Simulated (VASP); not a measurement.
A run of VASP 6.6.1:

Contents of POSCAR:

```
InP3
1.0
    3.6868762156      2.1286189755      3.2617148960
   -3.6868762156      2.1286189755      3.2617148960
    0.0000000000     -4.2572379510      3.2617148960
In P
2 6
Direct
    0.7245000000      0.7245000000      0.7245000000
    0.2755000000      0.2755000000      0.2755000000
    0.2037000000      0.2037000000      0.7586000000
    0.7586000000      0.2037000000      0.2037000000
    0.2037000000      0.7586000000      0.2037000000
    0.2414000000      0.7963000000      0.7963000000
    0.7963000000      0.7963000000      0.2414000000
    0.7963000000      0.2414000000      0.7963000000
```

File INCAR.step1:

```
SYSTEM = InP3
PREC = Accurate
ENCUT = 550
ISMEAR = -1
SIGMA = 0.02
LREAL = .False.
LASPH = .True.
NELM = 120
NBANDS = 38
GGA = PE
ALGO = Normal
EDIFF = 1E-5
LWAVE = .True.
LCHARG = .False.
GGA_COMPAT = .False.
```

The input INCAR.step2:

```
SYSTEM = InP3
PREC = Accurate
ENCUT = 550
EDIFF = 1E-6
ISMEAR = -1
SIGMA = 0.02
LREAL = .False.
LASPH = .True.
NELM = 120
ALGO = Normal
ISIF = 2
LWAVE = .False.
LCHARG = .False.
METAGGA = R2SCAN
LMIXTAU = .True.
NBANDS = 38
ISTART = 1
GGA_COMPAT = .False.
```

The input KPOINTS:

```
regular mesh
0
Gamma
  6 6 6
  0 0 0
```

Potentials or basis: VASP PAW PBE potentials, release 64 (In_d, P).

The run is started by

```sh
$ cat potpaw_PBE.64/In_d/POTCAR potpaw_PBE.64/P/POTCAR > POTCAR
$ cp INCAR.step1 INCAR
$ mpirun -np 1 vasp_std > vasp.out
$ cp INCAR.step2 INCAR
$ mpirun -np 1 vasp_std > vasp.out
```

Hardware: 1 thread of Oxide Virtual Turin-like Processor (shared host).

How long does it take, and how much memory?

Wall time 17 min on 1 thread of Oxide Virtual Turin-like Processor (shared host), peak memory 0.35 GiB. Counts: k points 32.
